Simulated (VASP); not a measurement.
# Ag3Ru17 (Cm) in VASP: single point with PBE

Aim: the single point of Ag3Ru17 with PBE.

Program: VASP 6.6.1. These are calculated values, not measurements. Logs are shortened: lines on timing, memory, paths and dates and some standing lists are left out, and cuts for length are marked.

### Step 1. The cell of the first run

It takes space group Cm (No. 8, monoclinic). Conventional cell: a = 9.488 Å, b = 8.769 Å, c = 7.257 Å, α = 90.00°, β = 108.98°, γ = 90.00°. Within 3.4 Å of Ru (site symmetry m) lie 11 Ru at 2.58 to 2.80 Å and 1 Ag at 2.76 Å. Within 3.4 Å of Ru (site symmetry m) lie 10 Ru at 2.55 to 2.81 Å and 2 Ag at 2.78 to 2.79 Å. Ru (site symmetry m) has 9 Ru at 2.69 to 2.76 Å and 3 Ag at 2.72 to 2.77 Å within 3.5 Å. Ru (site symmetry m) has 10 Ru at 2.62 to 2.77 Å and 2 Ag at 2.77 to 2.82 Å within 3.5 Å. Ru (site symmetry m) has 11 Ru at 2.59 to 2.80 Å and 1 Ag at 2.77 Å within 3.4 Å. Within 3.5 Å of Ru (site symmetry m) lie 11 Ru at 2.63 to 2.81 Å and 1 Ag at 2.80 Å. Ru (site symmetry m) has 10 Ru at 2.64 to 2.76 Å and 2 Ag at 2.74 to 2.78 Å within 3.5 Å. Within 3.5 Å of Ru (site symmetry 1) lie 10 Ru at 2.69 to 2.83 Å and 2 Ag at 2.71 to 2.73 Å.

### Step 2. Single point, PBE

The input, INCAR:

```
PREC     = Accurate       # precision mode
ENCUT    = 520            # plane-wave cutoff, eV
EDIFF    = 1E-7           # SCF threshold, eV
ISMEAR   = 0              # smearing method
SIGMA    = 0.1            # smearing width, eV
LREAL    = Auto         
LASPH    = T              # aspherical terms in the spheres
NELM     = 80             # most SCF steps
ALGO     = Fast           # electronic algorithm
ISIF     = 2              # what is computed and relaxed
LWAVE    = F              # write WAVECAR
LCHARG   = F              # write CHGCAR
GGA      = PE             # functional
ISYM     = 0            
NBANDS   = 152            # bands
```

The input, KPOINTS:

```
regular mesh
0
Gamma
  4 4 3
```

The input, POSCAR:

```
Ag3Ru17
1.0
    4.1104565944     -2.3684081217     -4.3846701846
    4.1104565228     -2.3684085314      4.3846703057
   -1.3812130953     -7.1242597687      0.0000002340
Ru Ag
17 3
Direct
    0.6377231995      0.8899914838      0.6016067454
    0.4440344252      0.6963023747      0.4022279804
    0.0387680379      0.2910376013      0.9965723102
    0.8358811252      0.0881483601      0.8096856406
    0.7385041061      0.9907709834      0.1936153098
    0.5455683510      0.7978357342      0.9928415126
    0.3416858122      0.5939518750      0.8016157857
    0.0584389304      0.8079686452      0.6046122982
    0.8391893826      0.6269334274      0.3993724530
    0.5557024118      0.3107044351      0.6046128158
    0.3746657899      0.0914569739      0.3993719628
    0.1618664540      0.9123858271      0.1925100088
    0.9499254013      0.7133584416      0.9976278287
    0.7482822374      0.5137739783      0.8002456490
    0.6601184870      0.4141330390      0.1925095044
    0.4610905248      0.2021921535      0.9976293963
    0.2615055873      0.0005496305      0.8002464756
    0.1380943224      0.3903626393      0.6003091281
    0.9389636135      0.1912303056      0.3991673478
    0.2395795899      0.4918487119      0.2015506262
```

Potentials or basis: VASP PAW PBE potentials, release 64 (Ru_pv, Ag).

Run with:

```sh
> cat potpaw_PBE.64/Ru_pv/POTCAR potpaw_PBE.64/Ag/POTCAR > POTCAR
> mpirun -np 1 vasp_std > vasp.out
```

OUTCAR:

```text
PREC = Accurate
   ENCUT = 520
   EDIFF = 1E-7
   ISMEAR = 0
   LREAL = Auto
   LASPH = T
   NELM = 80
   ISIF = 2
   GGA = PE
   ISYM = 0

 ion  position               nearest neighbor table
   1  0.638  0.890  0.602-  11 2.58   9 2.58  14 2.65  17 2.65   2 2.68   6 2.69   7 2.71  10 2.73
                             8 2.73  19 2.76   4 2.77   5 2.80
   2  0.444  0.696  0.402-  11 2.55   9 2.55   1 2.68   5 2.71   8 2.71  10 2.71  12 2.74  15 2.74
                             7 2.74  20 2.78  18 2.79   6 2.81
   3  0.039  0.291  0.997-  15 2.69  12 2.69   4 2.69  18 2.72  14 2.74  17 2.74   5 2.74  13 2.74
                            16 2.74   7 2.76  19 2.76  20 2.77
   4  0.836  0.088  0.810-  13 2.62  16 2.62   5 2.63   6 2.64   3 2.69  10 2.72   8 2.72  17 2.75
                            14 2.75   1 2.77  18 2.77  19 2.82
   5  0.739  0.991  0.194-   9 2.59  11 2.59   4 2.63  16 2.65  13 2.65   6 2.68   2 2.71  15 2.74
                            12 2.74   3 2.74  19 2.77   1 2.80
   6  0.546  0.798  0.993-  16 2.63  13 2.63   4 2.64  14 2.65  17 2.65   5 2.68   1 2.69  12 2.70
                            15 2.70   7 2.72  20 2.80   2 2.81
   7  0.342  0.594  0.802-  14 2.64  17 2.64   8 2.69  10 2.69   1 2.71   6 2.72   2 2.74  16 2.74
                            13 2.74  20 2.74   3 2.76  18 2.78
   8  0.058  0.808  0.605-   7 2.69  17 2.70  13 2.70  18 2.71   2 2.71   4 2.72  19 2.73   1 2.73
                            11 2.75  14 2.76   9 2.77  12 2.83
   9  0.839  0.627  0.399-   2 2.55   1 2.58   5 2.59  15 2.75  10 2.75  14 2.75  13 2.76   8 2.77
[... 9 lines left out ...]
  14  0.748  0.514  0.800-   7 2.64   6 2.65   1 2.65  15 2.69  10 2.70  13 2.73  16 2.74   3 2.74
                             4 2.75  18 2.75   9 2.75   8 2.76
  15  0.660  0.414  0.193-   3 2.69  13 2.69  14 2.69   6 2.70  20 2.71  19 2.72   2 2.74   5 2.74
                             9 2.75  16 2.76  11 2.79  10 2.83
  16  0.461  0.202  0.998-   4 2.62   6 2.63   5 2.65  12 2.69  10 2.70  17 2.73  14 2.74   7 2.74
                             3 2.74  15 2.76  11 2.76  20 2.76
  17  0.262  0.001  0.800-   7 2.64   6 2.65   1 2.65  12 2.69   8 2.70  16 2.73  13 2.74   3 2.74
                             4 2.75  18 2.75  11 2.75  10 2.76
  18  0.138  0.390  0.600-   8 2.71  10 2.71   3 2.72  20 2.74  19 2.74  14 2.75  17 2.75   4 2.77
                             7 2.78   2 2.79   9 2.83  11 2.83
  19  0.939  0.191  0.399-  12 2.72  15 2.72  10 2.73   8 2.73  18 2.74  20 2.74   1 2.76   3 2.76
                             5 2.77   4 2.82  11 2.84   9 2.84
  20  0.240  0.492  0.202-  12 2.71  15 2.71  18 2.74  19 2.74   7 2.74  13 2.76  16 2.76   3 2.77
                             2 2.78   6 2.80   9 2.83  11 2.83

IMPORTANT INFORMATION: All symmetrisations will be switched off!
NOSYMM: (Re-)initialisation of all symmetry stuff for point group C_1.

----------------------------------------------------------------------------------------

                                     Primitive cell

  volume of cell :     285.4880

  direct lattice vectors                    reciprocal lattice vectors
     4.110456594 -2.368408122 -4.384670185     0.109418030 -0.021213382 -0.114033661
[... 142 lines left out ...]
     AMIX_MAG =   1.60;   BMIX_MAG =  1.00
  volume/ion in A,a.u.               =      14.27        96.33
  Fermi-wavevector in a.u.,A,eV,Ry     =   1.608923  3.040424 35.220505  2.588634
  Thomas-Fermi vector in A             =   2.704715
   LORBIT       =      0    0 simple, 1 ext, 2 COOP (PROOUT), +10 PAW based schemes
   GGA     = PE    functional components
   LHFCALC =     F    Hartree Fock is set to
   AEXX    =    0.0000 exact exchange contribution
   IVDW    =     0    specifies the selected vdW correction
   LEPSILON=     F    determine dielectric tensor
   LRPA    =     F    only Hartree local field effects (RPA)
 non-spin polarized calculation
 RMM-DIIS sequential band-by-band and
 Gauss-broadening in eV      SIGMA  =   0.10
  energy-cutoff  :      520.00
  volume of cell :      285.49
 maximum number of plane-waves:      7716
   NGX = 25   NGY = 25   NGZ = 27

 number of electron     271.0000005 magnetization

 Free energy of the ion-electron system (eV)
  ---------------------------------------------------
  ext. energy  EPLUGINS =         0.00000000
  ---------------------------------------------------
  free energy    TOTEN  =      -160.29613190 eV

  energy without entropy =     -160.20744711  energy(sigma->0) =     -160.25178950

 E-fermi :  11.8300     XC(G=0): -13.7261

 val. band max:       11.8282071505   @ k =   0.0000  -0.2500   0.0000
 cond. band min:      11.8304455407   @ k =   0.5000   0.2500  -0.3333
 fundamental gap:      0.0022383902
 Fermi energy:        11.8300205720

 k-point     1 :       0.0000    0.0000    0.0000
  band No.  band energies     occupation
      1     -31.6480      2.00000
      2     -31.6194      2.00000
      3     -31.5572      2.00000
      4     -31.5546      2.00000
      5     -31.4900      2.00000
      6     -31.4595      2.00000
[... 3589 lines left out ...]
    146      12.7100      0.00000
    147      12.7832      0.00000

 [... further k-points ...]

 [bands above 147 left out]

------------------------ aborting loop because EDIFF is reached ----------------------------------------

  FORCE on cell =-STRESS in cart. coord.  units (eV):
  Direction    XX          YY          ZZ          XY          YZ          ZX
  --------------------------------------------------------------------------------------
  -------------------------------------------------------------------------------------
  Total       -0.3918184     -0.3736277     -0.3136641      0.0278181      0.0033151      0.0043363
  in kB       -2.1989108     -2.0968235     -1.7603035      0.1561171      0.0186045      0.0243357
  external PRESSURE =      -2.0186793 kB  Pullay stress =       0.0000000 kB

 VOLUME and BASIS-vectors are now :
 -----------------------------------------------------------------------------
  energy-cutoff  :      520.00
  volume of cell :      285.49
      direct lattice vectors                 reciprocal lattice vectors
     4.110456594 -2.368408122 -4.384670185     0.109418030 -0.021213382 -0.114033661
     4.110456523 -2.368408531  4.384670306     0.109418030 -0.021213374  0.114033661
    -1.381213095 -7.124259769  0.000000234    -0.072750456 -0.126260994 -0.000000006

 POSITION                                       TOTAL-FORCE (eV/Angst)
 -----------------------------------------------------------------------------------
      5.44866     -7.90425      1.10611         0.015869     -0.005507     -0.000116
      4.13174     -5.56636      1.10611        -0.024301      0.020467      0.000370
     -0.02083     -7.88095      1.10612         0.007398     -0.001687     -0.001245
      2.67983     -7.95689     -3.27856         0.008060      0.008127     -0.002005
      6.84069     -5.47500      1.10611         0.007059     -0.005193      0.000400
      4.15068    -10.25499      1.10611        -0.005409     -0.006702     -0.001944
[... 12 lines left out ...]
      4.09428     -5.52053     -3.27856         0.012300     -0.022457      0.003037
      2.72812     -3.16822      1.10612        -0.004717     -0.008047     -0.000338
 -----------------------------------------------------------------------------------
    total drift:                                0.008151     -0.002854     -0.003170

  FREE ENERGIE OF THE ION-ELECTRON SYSTEM (eV)
  ---------------------------------------------------
  free  energy   TOTEN  =      -160.2961318982 eV

  energy  without entropy=     -160.2074471070  energy(sigma->0) =     -160.25178950
```

stdout:

```text
POSCAR found type information on POSCAR RuAg
 POSCAR found :  2 types and      20 ions
 scaLAPACK will be used
 LDA part: xc-table for (Slater+PW92), standard interpolation
 POSCAR, INCAR and KPOINTS ok, starting setup
 FFT: planning ... GRIDC
 FFT: planning ... GRID_SOFT
 FFT: planning ... GRID
 WAVECAR not read
 entering main loop
```

Run time: 63 min. Hardware: 1 thread of Oxide Virtual Turin-like, shared host; peak memory 0.77 GiB.

Results:

| Property | Result |
| --- | --- |
| Free energy | -160.2961 eV |
| Pressure | -0.2 GPa |
| Largest force | 0.032 eV/Å |
| Band gap on the k mesh | zero (an odd number of electrons rules out a gap without spin polarisation) |

Forces on the atoms (eV/Å):
```
Ru   0.016 -0.006  0.000
Ru  -0.024  0.020  0.000
Ru   0.007 -0.002 -0.001
Ru   0.008  0.008 -0.002
Ru   0.007 -0.005  0.000
Ru  -0.005 -0.007 -0.002
Ru  -0.012 -0.007  0.001
Ru   0.007  0.001  0.001
Ru  -0.002  0.000 -0.024
Ru   0.007  0.001  0.000
Ru  -0.001  0.001  0.026
Ru  -0.003  0.000 -0.005
Ru   0.003  0.005 -0.005
Ru  -0.003 -0.003 -0.007
Ru  -0.003 -0.001  0.003
Ru   0.004  0.005  0.004
Ru  -0.004 -0.003  0.008
Ag  -0.010  0.021  0.001
Ag   0.012 -0.022  0.003
Ag  -0.005 -0.008  0.000
```

Levels at points of the mesh, in eV from the Fermi level:
```
           k point  band 133  band 134  band 135  band 136  band 137  band 138  band 139  band 140
(0.00, 0.00, 0.00)      0.05      0.12      0.14      0.22      0.36      0.38      0.50      0.59
(0.50, 0.00, 0.00)     -0.40     -0.31     -0.11     -0.07      0.04      0.09      0.16      0.27
(0.00, 0.50, 0.00)     -0.40     -0.31     -0.11     -0.07      0.04      0.09      0.16      0.27
(0.50, 0.50, 0.00)     -0.27     -0.20     -0.14     -0.11      0.02      0.21      0.42      0.51
```
